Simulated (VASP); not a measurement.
# C (Fmmm) in VASP: a series of runs

C is run at these levels: PBE+D3(BJ); tasks: single point.

Everything below comes from runs of VASP 6.6.1. Logs are shortened: lines on timing, memory, paths and dates and some standing lists are left out, and cuts for length are marked.

## Step 1: The cell of the first run

The structure is orthorhombic, space group Fmmm (No. 69). The conventional cell has a = 2.482 Å, b = 4.296 Å, c = 6.841 Å, α = 90.00°, β = 90.00°, γ = 90.00°. Within 1.8 Å of C (site symmetry m2m) lie 3 C at 1.33 to 1.66 Å.

## Step 2: Single point, PBE+D3(BJ) (atoms shifted along a free coordinate)

INCAR reads:

```
PREC = Accurate
ENCUT = 520
EDIFF = 1E-6
ISMEAR = 0
SIGMA = 0.03
LREAL = False
LASPH = True
NELM = 100
ALGO = Normal
ISIF = 2
LWAVE = False
LCHARG = False
GGA = PE
IVDW = 12
NBANDS = 11
```

KPOINTS reads:

```
regular mesh
0
Gamma
  16 16 16
```

POSCAR reads:

```
C
1.0
    0.0000000000      2.1482183678      3.4203586967
    1.2409363575      0.0000000000      3.4203586967
    1.2409363575      2.1482183678      0.0000000000
C
2
Direct
    0.1930543001      0.8069456999      0.1930543001
    0.8069456999      0.1930543001      0.8069456999
```

Potentials or basis: VASP PAW PBE potentials, release 64 (C).

Launch:

```sh
cat potpaw_PBE.64/C/POTCAR > POTCAR
mpirun -np 1 vasp_std > vasp.out
```

OUTCAR:

```text
PREC = Accurate
   ENCUT = 520
   EDIFF = 1E-6
   ISMEAR = 0
   LREAL = False
   LASPH = True
   NELM = 100
   ISIF = 2
   GGA = PE
   IVDW = 12
 IVDW          = 12

 ion  position               nearest neighbor table
   1  0.193  0.807  0.193-   2 1.33   2 1.33   2 1.66
   2  0.807  0.193  0.807-   1 1.33   1 1.33   1 1.66

  LATTYP: Found a face centered orthorhombic cell.
 ALAT       =     2.4818727150
 B/A-ratio  =     1.7311269469
 C/A-ratio  =     2.7562724519

  Lattice vectors:

 A1 = (   0.0000000000,   2.1482183678,   3.4203586967)
 A2 = (   1.2409363575,   0.0000000000,   3.4203586967)
 A3 = (   1.2409363575,   2.1482183678,   0.0000000000)

Analysis of symmetry for initial positions (statically):
=====================================================================
 Subroutine PRICEL returns:
 Original cell was already a primitive cell.

 Routine SETGRP: Setting up the symmetry group for a
 face centered orthorhombic supercell.

 Subroutine GETGRP returns: Found  8 space group operations
 (whereof  8 operations were pure point group operations)
 out of a pool of  8 trial point group operations.

The static configuration has the point symmetry D_2h.

Analysis of symmetry for dynamics (positions and initial velocities):
=====================================================================
 Subroutine PRICEL returns:
 Original cell was already a primitive cell.

 Routine SETGRP: Setting up the symmetry group for a
 face centered orthorhombic supercell.

 Subroutine GETGRP returns: Found  8 space group operations
 (whereof  8 operations were pure point group operations)
 out of a pool of  8 trial point group operations.

The dynamic configuration has the point symmetry D_2h.

 Subroutine INISYM returns: Found  8 space group operations
 (whereof  8 operations are pure point group operations),
 and found     1 'primitive' translations

----------------------------------------------------------------------------------------

                                     Primitive cell

  volume of cell :      18.2360

  direct lattice vectors                    reciprocal lattice vectors
     0.000000000  2.148218368  3.420358697    -0.402921550  0.232751012  0.146183498
     1.240936358  0.000000000  3.420358697     0.402921550 -0.232751012  0.146183498
     1.240936358  2.148218368  0.000000000     0.402921550  0.232751012 -0.146183498

  length of vectors
     4.039021635  3.638512973  2.480879924     0.487738069  0.487738069  0.487738069

  position of ions in fractional coordinates (direct lattice)
     0.193054300  0.806945700  0.193054300
     0.806945700  0.193054300  0.806945700

  ion indices of the primitive-cell ions
   primitive index   ion index
                 1           1
                 2           2

----------------------------------------------------------------------------------------

 KPOINTS: regular mesh

Automatic generation of k-mesh.
 Grid dimensions read from file:
 generate k-points for:   16   16   16

 Generating k-lattice:

  Cartesian coordinates                     Fractional coordinates (reciprocal lattice)
    -0.025182597  0.014546938  0.009136469     0.062500000  0.000000000  0.000000000
     0.025182597 -0.014546938  0.009136469     0.000000000  0.062500000 -0.000000000
     0.025182597  0.014546938 -0.009136469     0.000000000 -0.000000000  0.062500000

  Length of vectors
     0.030483629  0.030483629  0.030483629

  Shift w.r.t. Gamma in fractional coordinates (k-lattice)
     0.000000000  0.000000000  0.000000000

 Subroutine IBZKPT returns following result:
 ===========================================

 Found    621 irreducible k-points:

 Following reciprocal coordinates:
            Coordinates               Weight
  0.000000  0.000000  0.000000      1.000000
  0.062500  0.000000  0.000000      8.000000
  0.125000  0.000000  0.000000      8.000000
  0.187500  0.000000  0.000000      8.000000
  0.250000  0.000000  0.000000      8.000000
  0.312500  0.000000  0.000000      8.000000
[... 16 lines left out ...]
 -0.125000  0.062500 -0.000000      8.000000
 -0.062500  0.062500 -0.000000      4.000000
 [... further k-points ...]
   k-points           NKPTS =    621   k-points in BZ     NKDIM =    621   number of bands    NBANDS=     11
   number of dos      NEDOS =    301   number of ions     NIONS =      2
   total plane-waves  NPLWV =  15120
   dimension x,y,z NGX =    30 NGY =   28 NGZ =   18
   dimension x,y,z NGXF=    60 NGYF=   56 NGZF=   36
   ions per type =               2
   NGX,Y,Z   is equivalent  to a cutoff of  12.35, 12.79, 12.06 a.u.
   NGXF,Y,Z  is equivalent  to a cutoff of  24.70, 25.59, 24.12 a.u.
 SYSTEM =  unknown system
   PREC   = accura    normal or accurate (medium, high low for compatibility)
   ISTART =      0    job   : 0-new  1-cont  2-samecut
   ICHARG =      2    charge: 1-file 2-atom 10-const
   ISPIN  =      1    spin polarized calculation?
   LNONCOLLINEAR =      F non collinear calculations
   LSORBIT =      F    spin-orbit coupling
   LASPH  =      T    aspherical Exc in radial PAW
   ENCUT  =  520.0 eV  38.22 Ry    6.18 a.u.   7.51  6.77  4.61*2*pi/ulx,y,z
   NELM   =    100;   NELMIN=  2; NELMDL= -5     # of ELM steps
   EDIFF  = 0.1E-05   stopping-criterion for ELM
   LREAL  =      F    real-space projection
   EDIFFG = 0.1E-04   stopping-criterion for IOM
   NSW    =      0    number of steps for IOM
   IBRION =     -1    ionic relax: 0-MD 1-quasi-New 2-CG
   NFREE  =      0    steps in history (QN), initial steepest desc. (CG)
   ISIF   =      2    stress and relaxation
   ISYM   =      2    0-nonsym 1-usesym 2-fastsym
   POTIM  = 0.5000    time-step for ionic-motion
   TEBEG  =    0.0;   TEEND  =   0.0 temperature during run
   PSTRESS=    0.0 pullay stress
   NELECT =       8.0000    total number of electrons
   NUPDOWN=      -1.0000    fix difference up-down
   EMIN   =  10.00;   EMAX   =-10.00  energy-range for DOS
   EFERMI =   0.00;   METHOD = LEGACY
   ISMEAR =     0;   SIGMA  =   0.03  broadening in eV -4-tet -1-fermi 0-gaus
   EFERMI_NEDOS =   21; number of points for ismear=-14 and -15
   IALGO  =     38    algorithm
   IMIX   =      4    mixing-type and parameters
     AMIX     =   0.40;   BMIX     =  1.00
     AMIX_MAG =   1.60;   BMIX_MAG =  1.00
  volume/ion in A,a.u.               =       9.12        61.53
  Fermi-wavevector in a.u.,A,eV,Ry     =   1.243927  2.350682 21.053041  1.547355
  Thomas-Fermi vector in A             =   2.378216
   LORBIT       =      0    0 simple, 1 ext, 2 COOP (PROOUT), +10 PAW based schemes
   GGA     = PE    functional components
   LHFCALC =     F    Hartree Fock is set to
   AEXX    =    0.0000 exact exchange contribution
   IVDW    =    12    specifies the selected vdW correction
   LEPSILON=     F    determine dielectric tensor
   LRPA    =     F    only Hartree local field effects (RPA)
 non-spin polarized calculation
 Gauss-broadening in eV      SIGMA  =   0.03
  energy-cutoff  :      520.00
  volume of cell :       18.24
 maximum number of plane-waves:       508
   NGX = 15   NGY = 13   NGZ =  9

 number of electron       8.0000001 magnetization

 Free energy of the ion-electron system (eV)
  ---------------------------------------------------
  ext. energy  EPLUGINS =         0.00000000
  ---------------------------------------------------
  free energy    TOTEN  =       -17.36283926 eV

  energy without entropy =      -17.36264123  energy(sigma->0) =      -17.36274025

 E-fermi :   4.6151     XC(G=0): -10.1266

 val. band max:        4.6107259318   @ k =   0.3125   0.2500   0.0000
 cond. band min:       4.6165031090   @ k =   0.3750   0.3125  -0.0000
 fundamental gap:      0.0057771772
 Fermi energy:         4.6151171599

 k-point     1 :       0.0000    0.0000    0.0000
  band No.  band energies     occupation
      1     -15.1802      2.00000
      2      -2.2872      2.00000
      3      -1.7699      2.00000
      4       5.0382      0.00000
      5       8.4098      0.00000
      6       8.6546      0.00000
      7      15.7702      0.00000
      8      16.7171      0.00000
      9      17.1152      0.00000
     10      26.0160      0.00000
     11      28.8955      0.00000

 k-point     2 :       0.0625    0.0000    0.0000
  band No.  band energies     occupation
      1     -15.0890      2.00000
      2      -2.1999      2.00000
      3      -1.9763      2.00000
      4       4.5796      1.90586
      5       8.6158      0.00000
      6       8.9327      0.00000
      7      15.3678      0.00000
      8      16.8639      0.00000
      9      17.3003      0.00000
     10      26.3836      0.00000
     11      28.5652      0.00000

 k-point     3 :       0.1250    0.0000    0.0000
  band No.  band energies     occupation
      1     -14.8163      2.00000
      2      -2.5596      2.00000
      3      -1.9367      2.00000
      4       3.5630      2.00000
      5       9.0713      0.00000
      6       9.5710      0.00000
      7      14.2742      0.00000
      8      17.1558      0.00000
      9      18.0265      0.00000
     10      27.2303      0.00000
     11      27.3882      0.00000
[... 267 lines left out ...]
 k-point    23 :      -0.1250    0.0625   -0.0000
  band No.  band energies     occupation
      1     -14.3826      2.00000
      2      -3.4368      2.00000
      3      -1.3428      2.00000
      4       2.4090      2.00000
      5       9.4908      0.00000
      6      10.0992      0.00000
      7      12.6870      0.00000
      8      17.7725      0.00000
      9      19.1873      0.00000
     10      25.5097      0.00000
     11      28.5716      0.00000

 k-point    24 :      -0.0625    0.0625   -0.0000
  band No.  band energies     occupation
      1     -14.8254      2.00000
      2      -2.5583      2.00000
      3      -1.8565      2.00000
      4       3.5611      2.00000
      5       8.9469      0.00000
      6       9.5211      0.00000
      7      14.2602      0.00000
      8      17.1650      0.00000
      9      18.0358      0.00000
     10      27.2972      0.00000
     11      27.3689      0.00000

 [... further k-points ...]

------------------------ aborting loop because EDIFF is reached ----------------------------------------

 Edisp (eV)   -0.30729

 E8    (eV) :    -0.0868

  FORCE on cell =-STRESS in cart. coord.  units (eV):
  Direction    XX          YY          ZZ          XY          YZ          ZX
  --------------------------------------------------------------------------------------
  -------------------------------------------------------------------------------------
  Total       3.76298    -0.02965    -0.05447     0.00000     0.00000     0.00000
  in kB     330.60795    -2.60493    -4.78553     0.00000     0.00000     0.00000
  external pressure =      107.74 kB  Pullay stress =        0.00 kB

 VOLUME and BASIS-vectors are now :
 -----------------------------------------------------------------------------
  energy-cutoff  :      520.00
  volume of cell :       18.24
      direct lattice vectors                 reciprocal lattice vectors
     0.000000000  2.148218368  3.420358697    -0.402921550  0.232751012  0.146183498
     1.240936358  0.000000000  3.420358697     0.402921550 -0.232751012  0.146183498
     1.240936358  2.148218368  0.000000000     0.402921550  0.232751012 -0.146183498

 POSITION                                       TOTAL-FORCE (eV/Angst)
 -----------------------------------------------------------------------------------
      1.24094      0.82945      3.42036         0.000000     -7.787953      0.000000
      1.24094      3.46699      3.42036         0.000000      7.787953      0.000000
 -----------------------------------------------------------------------------------
    total drift:                                0.000000      0.000000      0.000000

  FREE ENERGIE OF THE ION-ELECTRON SYSTEM (eV)
  ---------------------------------------------------
  free  energy   TOTEN  =       -17.6701259701 eV

  energy  without entropy=      -17.6699279368  energy(sigma->0) =      -17.67002695
```

Run time: 53 s. Hardware: 1 thread of Intel Xeon 6975P-C (Granite Rapids), shared host; peak memory 0.23 GiB.

Results:

```yaml
Free_energy: -17.6701 eV
Pressure: 10.8 GPa
Largest_force: 7.788 eV/Å
Band_gap_on_the_k_mesh: zero (bands 4 and 5 overlap by 0.86 eV)
Dispersion_energy_per_atom: -0.154 eV
```

Forces in eV/Å, atoms in the order of the input:
```
C    0.000 -7.788  0.000
C    0.000  7.788  0.000
```

Levels at points of the mesh, in eV from the Fermi level:
```csv
k point,band 1,band 2,band 3,band 4,band 5,band 6,band 7,band 8,band 9
"(0.00, 0.00, 0.00)",-19.80,-6.90,-6.39,0.42,3.79,4.04,11.16,12.10,12.50
"(0.50, 0.00, 0.00)",-14.44,-14.24,-5.29,-1.98,0.27,5.54,12.36,12.83,19.15
"(0.50, 0.50, 0.00)",-19.54,-8.66,-6.41,0.48,3.85,9.75,11.38,11.83,12.34
"(0.50, 0.00, 0.50)",-15.23,-11.88,-8.36,-3.35,4.93,6.61,10.65,11.73,15.81
"(0.00, 0.50, 0.50)",-15.04,-11.71,-8.40,-4.47,3.08,6.27,12.57,16.25,16.37
```

Caveat: the cell differs from its parent crystal (atoms shifted along a free coordinate); the stress differs along the axes, from -0 to 33 GPa; forces of over 1 eV/Å act on the atoms, so gaps and moduli don't describe the material at rest.

## Step 3: Single point, PBE+D3(BJ) (atoms shifted along a free coordinate)

INCAR reads:

```
SYSTEM = C
  PREC = Accurate
  ENCUT = 520
  EDIFF = 1E-6
  ISMEAR = 0
  SIGMA = 0.03
  LREAL = .False.
  LASPH = .True.
  NELM = 100
  ALGO = Normal
  ISIF = 2
  LWAVE = .False.
  LCHARG = .False.
  GGA = PE
  IVDW = 12
  NBANDS = 11
```

KPOINTS reads:

```
Automatic mesh
0
Gamma
  16 16 16
  0 0 0
```

POSCAR reads:

```
C
1.0
    0.0000000000      2.1621849493      3.4425960629
    1.2490042705      0.0000000000      3.4425960629
    1.2490042705      2.1621849493      0.0000000000
C
2
Direct
    0.1842684003      0.8157315997      0.1842684003
    0.8157315997      0.1842684003      0.8157315997
```

Potentials or basis: VASP PAW PBE potentials, release 64 (C).

Launch:

```sh
cat potpaw_PBE.64/C/POTCAR > POTCAR
mpirun -np 1 vasp_std > vasp.out
```

OUTCAR:

```text
SYSTEM = C
   PREC = Accurate
   ENCUT = 520
   EDIFF = 1E-6
   ISMEAR = 0
   LREAL = .False.
   LASPH = .True.
   NELM = 100
   ISIF = 2
   GGA = PE
   IVDW = 12
 IVDW          = 12

 ion  position               nearest neighbor table
   1  0.184  0.816  0.184-   2 1.37   2 1.37   2 1.59
   2  0.816  0.184  0.816-   1 1.37   1 1.37   1 1.59

  LATTYP: Found a face centered orthorhombic cell.
 ALAT       =     2.4980085410
 B/A-ratio  =     1.7311269468
 C/A-ratio  =     2.7562724518

  Lattice vectors:

 A1 = (   0.0000000000,   2.1621849493,   3.4425960629)
 A2 = (   1.2490042705,   0.0000000000,   3.4425960629)
 A3 = (   1.2490042705,   2.1621849493,   0.0000000000)

Analysis of symmetry for initial positions (statically):
=====================================================================
 Subroutine PRICEL returns:
 Original cell was already a primitive cell.

 Routine SETGRP: Setting up the symmetry group for a
 face centered orthorhombic supercell.

 Subroutine GETGRP returns: Found  8 space group operations
 (whereof  8 operations were pure point group operations)
 out of a pool of  8 trial point group operations.

The static configuration has the point symmetry D_2h.

Analysis of symmetry for dynamics (positions and initial velocities):
=====================================================================
 Subroutine PRICEL returns:
 Original cell was already a primitive cell.

 Routine SETGRP: Setting up the symmetry group for a
 face centered orthorhombic supercell.

 Subroutine GETGRP returns: Found  8 space group operations
 (whereof  8 operations were pure point group operations)
 out of a pool of  8 trial point group operations.

The dynamic configuration has the point symmetry D_2h.

 Subroutine INISYM returns: Found  8 space group operations
 (whereof  8 operations are pure point group operations),
 and found     1 'primitive' translations

----------------------------------------------------------------------------------------

[... 120 lines left out ...]
   IVDW    =    12    specifies the selected vdW correction
   LEPSILON=     F    determine dielectric tensor
   LRPA    =     F    only Hartree local field effects (RPA)
 non-spin polarized calculation
 Gauss-broadening in eV      SIGMA  =   0.03
  energy-cutoff  :      520.00
  volume of cell :       18.59
 maximum number of plane-waves:       516
   NGX = 15   NGY = 13   NGZ =  9

 number of electron       8.0000000 magnetization

 Free energy of the ion-electron system (eV)
  ---------------------------------------------------
  ext. energy  EPLUGINS =         0.00000000
  ---------------------------------------------------
  free energy    TOTEN  =       -17.91310780 eV

  energy without entropy =      -17.91307668  energy(sigma->0) =      -17.91309224

 E-fermi :   4.1362     XC(G=0): -10.0533

 val. band max:        4.1288187546   @ k =  -0.3125   0.0000   0.3125
 cond. band min:       4.1435684288   @ k =  -0.3125   0.0000   0.3125
 fundamental gap:      0.0147496741
 Fermi energy:         4.1361935923

 k-point     1 :       0.0000    0.0000    0.0000
  band No.  band energies     occupation
      1     -15.1348      2.00000
      2      -2.2624      2.00000
      3      -0.9175      2.00000
      4       3.5761      2.00000
      5       8.4759      0.00000
      6       9.4367      0.00000
      7      15.2624      0.00000
      8      15.3267      0.00000
      9      16.0942      0.00000
     10      26.0196      0.00000
     11      28.7195      0.00000
[... 309 lines left out ...]
 k-point    24 :      -0.0625    0.0625    0.0000
  band No.  band energies     occupation
      1     -14.7788      2.00000
      2      -1.8420      2.00000
      3      -1.8298      2.00000
      4       2.3996      2.00000
      5       8.8942      0.00000
      6      10.3110      0.00000
      7      13.8800      0.00000
      8      15.8061      0.00000
      9      17.0232      0.00000
     10      26.7602      0.00000
     11      27.2178      0.00000

 [... further k-points ...]

------------------------ aborting loop because EDIFF is reached ----------------------------------------

 Edisp (eV)   -0.30170

 E8    (eV) :    -0.0852

  FORCE on cell =-STRESS in cart. coord.  units (eV):
  Direction    XX          YY          ZZ          XY          YZ          ZX
  --------------------------------------------------------------------------------------
  -------------------------------------------------------------------------------------
  Total       0.72278    -1.53695    -0.05625     0.00000     0.00000     0.00000
  in kB      62.27908  -132.43329    -4.84704     0.00000     0.00000     0.00000
  external pressure =      -25.00 kB  Pullay stress =        0.00 kB

 VOLUME and BASIS-vectors are now :
 -----------------------------------------------------------------------------
  energy-cutoff  :      520.00
  volume of cell :       18.59
      direct lattice vectors                 reciprocal lattice vectors
     0.000000000  2.162184949  3.442596063    -0.400318887  0.231247563  0.145239230
     1.249004270  0.000000000  3.442596063     0.400318887 -0.231247563  0.145239230
     1.249004270  2.162184949  0.000000000     0.400318887  0.231247563 -0.145239230

 POSITION                                       TOTAL-FORCE (eV/Angst)
 -----------------------------------------------------------------------------------
      1.24900      0.79684      3.44260         0.000000     -6.048607      0.000000
      1.24900      3.52753      3.44260         0.000000      6.048607      0.000000
 -----------------------------------------------------------------------------------
    total drift:                               -0.000000     -0.000000     -0.000000

  FREE ENERGIE OF THE ION-ELECTRON SYSTEM (eV)
  ---------------------------------------------------
  free  energy   TOTEN  =       -18.2148044009 eV

  energy  without entropy=      -18.2147732814  energy(sigma->0) =      -18.21478884
```

It took 57 s on 1 thread of Intel Xeon 6975P-C (Granite Rapids), shared host; peak memory 0.23 GiB.

What came out:

```yaml
Free_energy: -18.2148 eV
Pressure: -2.5 GPa
Largest_force: 6.049 eV/Å
Dispersion_energy_per_atom: -0.151 eV
```

Forces in eV/Å, atoms in the order of the input:
```
C    0.000 -6.049  0.000
C    0.000  6.049  0.000
```

Caveat: the cell differs from its parent crystal (atoms shifted along a free coordinate); the stress differs along the axes, from -13 to 6 GPa; forces of over 1 eV/Å act on the atoms, so gaps and moduli don't describe the material at rest.

[end of part 1 of 2]

The gap in the log of VASP goes by the Fermi energy; the results here count the filled bands.